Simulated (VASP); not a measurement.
# Sc (Fd-3m) in VASP: single point with PBEsol

Aim: the single point of Sc with PBEsol.

Everything below comes from runs of VASP 6.6.1. Logs are shortened: lines on timing, memory, paths and dates and some standing lists are left out, and cuts for length are marked.

**1. The cell of the first run**

It takes space group Fd-3m (No. 227, cubic). Conventional cell: a = 5.469 Å, b = 5.469 Å, c = 5.469 Å, α = 90.00°, β = 90.00°, γ = 90.00°. Sc (site symmetry -43m) has 4 Sc at 2.37 Å within 3.1 Å.

This isn't the form of Sc at room conditions, which is hcp.

**2. Single point, PBEsol**

INCAR

```
SYSTEM = Sc
PREC = Accurate
ENCUT = 500
EDIFF = 1E-6
ISMEAR = -1
SIGMA = 0.1
LREAL = .False.
LASPH = .True.
NELM = 120
ALGO = Normal
ISIF = 2
LWAVE = .False.
LCHARG = .True.
GGA = PS
LELF = .True.
LVHAR = .True.
NBANDS = 18
GGA_COMPAT = .False.
```

KPOINTS

```
Automatic mesh
0
Gamma
  11 11 11
  0 0 0
```

POSCAR

```
Sc
1.0
    0.0000000000      2.7345629317      2.7345629317
    2.7345629317      0.0000000000      2.7345629317
    2.7345629317      2.7345629317      0.0000000000
Sc
2
Direct
   -0.1250000000     -0.1250000000     -0.1250000000
    0.1250000000      0.1250000000      0.1250000000
```

Potentials or basis: VASP PAW PBE potentials, release 64 (Sc_sv).

Started as:

```sh
$ cat potpaw_PBE.64/Sc_sv/POTCAR > POTCAR
$ mpirun -np 1 vasp_std > vasp.out
```

OUTCAR:

```text
SYSTEM = Sc
   PREC = Accurate
   ENCUT = 500
   EDIFF = 1E-6
   ISMEAR = -1
   LREAL = .False.
   LASPH = .True.
   NELM = 120
   ISIF = 2
   GGA = PS

 ion  position               nearest neighbor table
   1  0.875  0.875  0.875-   2 2.37   2 2.37   2 2.37   2 2.37
   2  0.125  0.125  0.125-   1 2.37   1 2.37   1 2.37   1 2.37

  LATTYP: Found a face centered cubic cell.
 ALAT       =     5.4691258634

  Lattice vectors:

 A1 = (   0.0000000000,   2.7345629317,   2.7345629317)
 A2 = (   2.7345629317,   0.0000000000,   2.7345629317)
 A3 = (   2.7345629317,   2.7345629317,   0.0000000000)

Analysis of symmetry for initial positions (statically):
=====================================================================
 Subroutine PRICEL returns:
 Original cell was already a primitive cell.

 Routine SETGRP: Setting up the symmetry group for a
 face centered cubic supercell.

 Subroutine GETGRP returns: Found 48 space group operations
 (whereof 12 operations were pure point group operations)
 out of a pool of 48 trial point group operations.

The static configuration has the point symmetry D_3d.
 The point group associated with its full space group is O_h .

Analysis of symmetry for dynamics (positions and initial velocities):
=====================================================================
 Subroutine PRICEL returns:
 Original cell was already a primitive cell.

 Routine SETGRP: Setting up the symmetry group for a
 face centered cubic supercell.

 Subroutine GETGRP returns: Found 48 space group operations
 (whereof 12 operations were pure point group operations)
 out of a pool of 48 trial point group operations.

The dynamic configuration has the point symmetry D_3d.
 The point group associated with its full space group is O_h .

 Subroutine INISYM returns: Found 48 space group operations
 (whereof 12 operations are pure point group operations),
 and found     1 'primitive' translations

----------------------------------------------------------------------------------------

                                     Primitive cell

  volume of cell :      40.8972

  direct lattice vectors                    reciprocal lattice vectors
     0.000000000  2.734562932  2.734562932    -0.182844576  0.182844576  0.182844576
     2.734562932  0.000000000  2.734562932     0.182844576 -0.182844576  0.182844576
     2.734562932  2.734562932  0.000000000     0.182844576  0.182844576 -0.182844576

  length of vectors
     3.867255985  3.867255985  3.867255985     0.316696096  0.316696096  0.316696096

  position of ions in fractional coordinates (direct lattice)
     0.875000000  0.875000000  0.875000000
     0.125000000  0.125000000  0.125000000

  ion indices of the primitive-cell ions
   primitive index   ion index
                 1           1
                 2           2

----------------------------------------------------------------------------------------

 KPOINTS: Automatic mesh

Automatic generation of k-mesh.
 Grid dimensions read from file:
 generate k-points for:   11   11   11

 Generating k-lattice:

  Cartesian coordinates                     Fractional coordinates (reciprocal lattice)
    -0.016622234  0.016622234  0.016622234     0.090909091  0.000000000  0.000000000
     0.016622234 -0.016622234  0.016622234     0.000000000  0.090909091  0.000000000
     0.016622234  0.016622234 -0.016622234     0.000000000  0.000000000  0.090909091

  Length of vectors
     0.028790554  0.028790554  0.028790554

  Shift w.r.t. Gamma in fractional coordinates (k-lattice)
     0.000000000  0.000000000  0.000000000

 Subroutine IBZKPT returns following result:
 ===========================================

 Found     56 irreducible k-points:

 Following reciprocal coordinates:
            Coordinates               Weight
  0.000000  0.000000  0.000000      1.000000
  0.090909  0.000000  0.000000      8.000000
  0.181818  0.000000  0.000000      8.000000
  0.272727  0.000000  0.000000      8.000000
  0.363636  0.000000  0.000000      8.000000
  0.454545  0.000000  0.000000      8.000000
[... 16 lines left out ...]
 -0.272727  0.181818  0.000000     24.000000
 -0.181818  0.181818  0.000000     12.000000
 [... further k-points ...]
   k-points           NKPTS =     56   k-points in BZ     NKDIM =     56   number of bands    NBANDS=     18
   number of dos      NEDOS =    301   number of ions     NIONS =      2
   total plane-waves  NPLWV =  21952
   dimension x,y,z NGX =    28 NGY =   28 NGZ =   28
   dimension x,y,z NGXF=    56 NGYF=   56 NGZF=   56
   ions per type =               2
   NGX,Y,Z   is equivalent  to a cutoff of  12.04, 12.04, 12.04 a.u.
   NGXF,Y,Z  is equivalent  to a cutoff of  24.07, 24.07, 24.07 a.u.
 SYSTEM =  Sc
   PREC   = accura    normal or accurate (medium, high low for compatibility)
   ISTART =      0    job   : 0-new  1-cont  2-samecut
   ICHARG =      2    charge: 1-file 2-atom 10-const
   ISPIN  =      1    spin polarized calculation?
   LNONCOLLINEAR =      F non collinear calculations
   LSORBIT =      F    spin-orbit coupling
   LASPH  =      T    aspherical Exc in radial PAW
   ENCUT  =  500.0 eV  36.75 Ry    6.06 a.u.   7.05  7.05  7.05*2*pi/ulx,y,z
   NELM   =    120;   NELMIN=  2; NELMDL= -5     # of ELM steps
   EDIFF  = 0.1E-05   stopping-criterion for ELM
   LREAL  =      F    real-space projection
[... 7 lines left out ...]
   TEBEG  =    0.0;   TEEND  =   0.0 temperature during run
   PSTRESS=    0.0 pullay stress
   NELECT =      22.0000    total number of electrons
   NUPDOWN=      -1.0000    fix difference up-down
   EMIN   =  10.00;   EMAX   =-10.00  energy-range for DOS
   EFERMI =   0.00;   METHOD = LEGACY
   ISMEAR =    -1;   SIGMA  =   0.10  broadening in eV -4-tet -1-fermi 0-gaus
   EFERMI_NEDOS =   21; number of points for ismear=-14 and -15
   IALGO  =     38    algorithm
   IMIX   =      4    mixing-type and parameters
     AMIX     =   0.40;   BMIX     =  1.00
     AMIX_MAG =   1.60;   BMIX_MAG =  1.00
  volume/ion in A,a.u.               =      20.45       137.99
  Fermi-wavevector in a.u.,A,eV,Ry     =   1.331428  2.516035 24.119068  1.772701
  Thomas-Fermi vector in A             =   2.460440
   LORBIT       =      0    0 simple, 1 ext, 2 COOP (PROOUT), +10 PAW based schemes
   GGA     = PS    functional components
   LHFCALC =     F    Hartree Fock is set to
   AEXX    =    0.0000 exact exchange contribution
   IVDW    =     0    specifies the selected vdW correction
   LEPSILON=     F    determine dielectric tensor
   LRPA    =     F    only Hartree local field effects (RPA)
 non-spin polarized calculation
  energy-cutoff  :      500.00
  volume of cell :       40.90
 maximum number of plane-waves:      1049
   NGX = 15   NGY = 15   NGZ = 15

 number of electron      22.0000010 magnetization

 Free energy of the ion-electron system (eV)
  ---------------------------------------------------
  ext. energy  EPLUGINS =         0.00000000
  ---------------------------------------------------
  free energy    TOTEN  =        -8.86230655 eV

  energy without entropy =       -8.76213650  energy(sigma->0) =       -8.81222152

 E-fermi :   4.6382     XC(G=0): -10.5523

 val. band max:        4.5978660646   @ k =  -0.2727   0.2727   0.0000
 cond. band min:       4.6521488673   @ k =   0.4545   0.2727   0.0909
 fundamental gap:      0.0542828027
 Fermi energy:         4.6381697127

 k-point     1 :       0.0000    0.0000    0.0000
  band No.  band energies     occupation
      1     -44.9418      2.00000
      2     -43.7460      2.00000
      3     -23.9363      2.00000
      4     -23.9363      2.00000
      5     -23.9363      2.00000
      6     -22.5556      2.00000
[... 10 lines left out ...]
     17       7.1881      0.00000
     18      10.3140      0.00000

 k-point     2 :       0.0909    0.0000    0.0000
  band No.  band energies     occupation
      1     -44.9245      2.00000
      2     -43.7651      2.00000
      3     -23.9536      2.00000
      4     -23.9536      2.00000
      5     -23.9406      2.00000
      6     -22.5521      2.00000
[... 10 lines left out ...]
     17       7.1580      0.00000
     18      10.2992      0.00000

 k-point     3 :       0.1818    0.0000    0.0000
  band No.  band energies     occupation
      1     -44.8751      2.00000
      2     -43.8193      2.00000
      3     -23.9981      2.00000
      4     -23.9981      2.00000
      5     -23.9538      2.00000
      6     -22.5409      2.00000
[... 10 lines left out ...]
     17       7.1586      0.00000
     18      10.2450      0.00000

 k-point     4 :       0.2727    0.0000    0.0000
  band No.  band energies     occupation
      1     -44.8017      2.00000
      2     -43.8989      2.00000
      3     -24.0522      2.00000
      4     -24.0522      2.00000
      5     -23.9742      2.00000
      6     -22.5222      2.00000
[... 10 lines left out ...]
     17       7.4033      0.00000
     18      10.1258      0.00000

 k-point     5 :       0.3636    0.0000    0.0000
  band No.  band energies     occupation
      1     -44.7206      2.00000
      2     -43.9858      2.00000
      3     -24.0986      2.00000
      4     -24.0986      2.00000
      5     -23.9957      2.00000
      6     -22.5012      2.00000
[... 10 lines left out ...]
     17       7.8797      0.00000
     18       9.9198      0.00000

 k-point     6 :       0.4545    0.0000    0.0000
  band No.  band energies     occupation
      1     -44.6617      2.00000
      2     -44.0480      2.00000
      3     -24.1249      2.00000
      4     -24.1249      2.00000
      5     -24.0096      2.00000
      6     -22.4871      2.00000
[... 307 lines left out ...]
 k-point    21 :      -0.4545    0.1818    0.0000
  band No.  band energies     occupation
      1     -44.5926      2.00000
      2     -44.1203      2.00000
      3     -24.3048      2.00000
      4     -24.1843      2.00000
      5     -23.7309      2.00000
      6     -22.7447      2.00000
[... 10 lines left out ...]
     17       7.8679      0.00000
     18       9.5666      0.00000

 k-point    22 :      -0.3636    0.1818    0.0000
  band No.  band energies     occupation
      1     -44.6192      2.00000
      2     -44.0926      2.00000
      3     -24.3041      2.00000
      4     -24.1524      2.00000
      5     -23.7555      2.00000
      6     -22.7178      2.00000
[... 10 lines left out ...]
     17       8.2445      0.00000
     18       8.9014      0.00000

 k-point    23 :      -0.2727    0.1818    0.0000
  band No.  band energies     occupation
      1     -44.6932      2.00000
      2     -44.0148      2.00000
      3     -24.2625      2.00000
      4     -24.1025      2.00000
      5     -23.7994      2.00000
      6     -22.6782      2.00000
[... 10 lines left out ...]
     17       7.9417      0.00000
     18       8.9884      0.00000

 k-point    24 :      -0.1818    0.1818    0.0000
  band No.  band energies     occupation
      1     -44.7738      2.00000
      2     -43.9289      2.00000
      3     -24.1858      2.00000
      4     -24.0485      2.00000
      5     -23.8555      2.00000
      6     -22.6297      2.00000
[... 10 lines left out ...]
     17       7.4581      0.00000
     18       9.4631      0.00000

 [... further k-points ...]

------------------------ aborting loop because EDIFF is reached ----------------------------------------

  FORCE on cell =-STRESS in cart. coord.  units (eV):
  Direction    XX          YY          ZZ          XY          YZ          ZX
  --------------------------------------------------------------------------------------
  -------------------------------------------------------------------------------------
  Total        1.6283006      1.6283006      1.6283006      0.0000000      0.0000000      0.0000000
  in kB       63.7898244     63.7898244     63.7898244      0.0000000      0.0000000      0.0000000
  external PRESSURE =      63.7898244 kB  Pullay stress =       0.0000000 kB

 VOLUME and BASIS-vectors are now :
 -----------------------------------------------------------------------------
  energy-cutoff  :      500.00
  volume of cell :       40.90
      direct lattice vectors                 reciprocal lattice vectors
     0.000000000  2.734562932  2.734562932    -0.182844576  0.182844576  0.182844576
     2.734562932  0.000000000  2.734562932     0.182844576 -0.182844576  0.182844576
     2.734562932  2.734562932  0.000000000     0.182844576  0.182844576 -0.182844576

 POSITION                                       TOTAL-FORCE (eV/Angst)
 -----------------------------------------------------------------------------------
      4.78549      4.78549      4.78549         0.000000      0.000000      0.000000
      0.68364      0.68364      0.68364        -0.000000     -0.000000     -0.000000
 -----------------------------------------------------------------------------------
    total drift:                                0.000000     -0.000000     -0.000000

  FREE ENERGIE OF THE ION-ELECTRON SYSTEM (eV)
  ---------------------------------------------------
  free  energy   TOTEN  =        -8.8623065465 eV

  energy  without entropy=       -8.7621365019  energy(sigma->0) =       -8.81222152
```

It took 34 s on 1 thread of Intel Xeon 8481C, shared host; peak memory 0.17 GiB.

Results:

- Free energy: -8.8623 eV
- Pressure: 6.4 GPa
- Band gap on the k mesh: zero (bands 11 and 12 overlap by 1.20 eV)

Caveat: the cell stands under pressure; the PAW data sets were made with another functional, which shifts forces and pressure a little.

The gap in the log of VASP goes by the Fermi energy; the results here count the filled bands.